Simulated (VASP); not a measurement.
# Ti7AlO15 (a cell with a defect) in VASP: notebook, part 2 of 2

VASP 6.6.1. Earlier steps stand in the parts before.

**3. Single point, LDA**

The input, INCAR:

```
PREC = Accurate ; ENCUT = 520
EDIFF = 1E-6 ; ISMEAR = -1
SIGMA = 0.01 ; LREAL = F
LASPH = T ; NELM = 120
ALGO = Normal ; ISIF = 2
LWAVE = F ; LCHARG = F
NELECT = 176.0 ; NBANDS = 106
GGA_COMPAT = F
```

The input, KPOINTS:

```
Automatic mesh
0
Gamma
  1 1 1
  0.25 0.25 0.25
```

The input, POSCAR:

```
Ti7AlO15
1.0
    4.6435389800      4.6435389800      0.0000000000
   -4.6435389800      4.6435389800      0.0000000000
    0.0000000000      0.0000000000      5.9273749100
Ti Al O
7 1 15
Direct
    0.0096363300      0.5127145500      0.0219981200
    0.5039494000      0.0526349300      0.0040246600
    0.0090681800      0.0066517700      0.2570436900
   -0.0155783300      0.5131411000      0.5158004700
    0.5073947100     -0.0360751000      0.5029471000
    0.0074604600      0.0068593300      0.7597332600
    0.4904384300      0.4701025600      0.7126596700
    0.5030487700      0.4752551200      0.2666142900
    0.2099392400      0.5069598300      0.2359476900
    0.6894782900     -0.0114593400      0.2394532100
   -0.0013692300      0.1958053600     -0.0023125800
   -0.0003900400      0.8068382500     -0.0037505700
    0.5053878100      0.3363002500      0.0033537100
    0.3092886900     -0.0014762200      0.2390028400
    0.7984802400      0.5025351400      0.2473651500
    0.1992975900      0.5017210200      0.7488951900
    0.6894691500     -0.0063326700      0.7538593900
    0.0009235800      0.1951486400      0.4991633400
    0.4988077200      0.6788715600      0.4851715000
    0.0012732900      0.8055191600      0.4959117700
    0.4984591400      0.2875385200      0.4934299700
    0.3121232000     -0.0125917800      0.7573626800
    0.7941558400      0.5095913300      0.7442771100
```

Potentials or basis: VASP PAW LDA potentials, release 64 (Ti_sv, Al, O).

On the command line:

```
$ cat potpaw_LDA.64/Ti_sv/POTCAR potpaw_LDA.64/Al/POTCAR potpaw_LDA.64/O/POTCAR > POTCAR
$ mpirun -np 1 vasp_std > vasp.out
```

OUTCAR:

```text
PREC = Accurate
   ENCUT = 520
   EDIFF = 1E-6
   ISMEAR = -1
   LREAL = F
   LASPH = T
   NELM = 120
   ISIF = 2
   NELECT = 176.0

 ion  position               nearest neighbor table
   1  0.010  0.513  0.022-   9 1.83  15 1.93  12 1.94  16 2.04  11 2.09  23 2.17
   2  0.504  0.053  0.004-  13 1.86  10 1.90  14 1.92  17 1.96  22 1.98
   3  0.009  0.007  0.257-  18 1.90  20 1.94  14 1.98  11 1.98  12 2.03  10 2.10
   4  0.984  0.513  0.516-  23 1.84  20 1.93  16 1.98  15 2.01  18 2.09   9 2.22
   5  0.507  0.964  0.503-  19 1.88  17 1.92  10 1.97  22 1.99  14 2.05  21 2.13
   6  0.007  0.007  0.760-  11 1.88  12 1.92  18 1.98  22 2.00  20 2.05  17 2.09
[... 650 lines left out ...]
  in kB     -181.9053667   -180.6392736   -166.7977438    -48.4135363     -2.1185308      2.1163242
  external PRESSURE =    -176.4474614 kB  Pullay stress =       0.0000000 kB

 VOLUME and BASIS-vectors are now :
 -----------------------------------------------------------------------------
  energy-cutoff  :      520.00
  volume of cell :      255.62
      direct lattice vectors                 reciprocal lattice vectors
     4.643538980  4.643538980  0.000000000     0.107676495  0.107676495  0.000000000
    -4.643538980  4.643538980  0.000000000    -0.107676495  0.107676495  0.000000000
     0.000000000  0.000000000  5.927374910     0.000000000  0.000000000  0.168708748

 POSITION                                       TOTAL-FORCE (eV/Angst)
 -----------------------------------------------------------------------------------
     -2.33606      2.42556      0.13039         0.060498     -0.126543      0.015647
      2.09570      2.58452      0.02386        -0.121404      0.096735     -0.058114
      0.01122      0.07300      1.52359         0.009984     -0.103851     -0.100510
      2.18841      6.95399      3.05734         0.068038     -0.097883     -0.031572
     -2.11992      6.83213      2.98116        -0.093340      0.052660     -0.007539
      0.00279      0.06649      4.50322         0.051428     -0.123057     -0.060426
[... 15 lines left out ...]
     -3.13571      6.03442      4.48917        -0.058426      0.175672      0.039985
      1.32139      6.05400      4.41161         0.091226     -0.007102     -0.091787
 -----------------------------------------------------------------------------------
    total drift:                               -0.001318      0.000051      0.000182

  FREE ENERGIE OF THE ION-ELECTRON SYSTEM (eV)
  ---------------------------------------------------
  free  energy   TOTEN  =      -225.6610526569 eV

  energy  without entropy=     -225.6610526569  energy(sigma->0) =     -225.66105266
```

Run time: 5.1 min. Hardware: 1 thread of Intel Xeon 8481C, shared host; peak memory 0.31 GiB.

What came out:

```yaml
Free_energy: -225.6611 eV
Largest_force: 0.222 eV/Å
```

Forces on the atoms (eV/Å):
```
Ti   0.060 -0.127  0.016
Ti  -0.121  0.097 -0.058
Ti   0.010 -0.104 -0.101
Ti   0.068 -0.098 -0.032
Ti  -0.093  0.053 -0.008
Ti   0.051 -0.123 -0.060
Ti   0.050 -0.054 -0.064
Al   0.064 -0.045  0.086
O   -0.049 -0.123 -0.049
O   -0.169  0.029  0.075
O    0.087  0.005  0.033
O   -0.119  0.170  0.078
O    0.045 -0.113 -0.099
O    0.107  0.045  0.046
O    0.095  0.193  0.032
O   -0.037  0.021 -0.081
O   -0.004 -0.065  0.018
O    0.038 -0.030  0.023
O    0.054 -0.048  0.064
O   -0.106  0.117  0.072
O   -0.064  0.031  0.061
O   -0.058  0.176  0.040
O    0.091 -0.007 -0.092
```

Levels at points of the mesh, in eV from the Fermi level:
```
           k point  band 85  band 86  band 87  band 88  band 89  band 90  band 91  band 92
(0.25, 0.25, 0.25)    -0.81    -0.80    -0.69    -0.31     2.29     2.42     2.56     2.60
```

Caveat: the cell carries a net charge on a neutralising background, which shifts energy and pressure; the cell is charged against a uniform background, so pressure and absolute levels hang on convention.
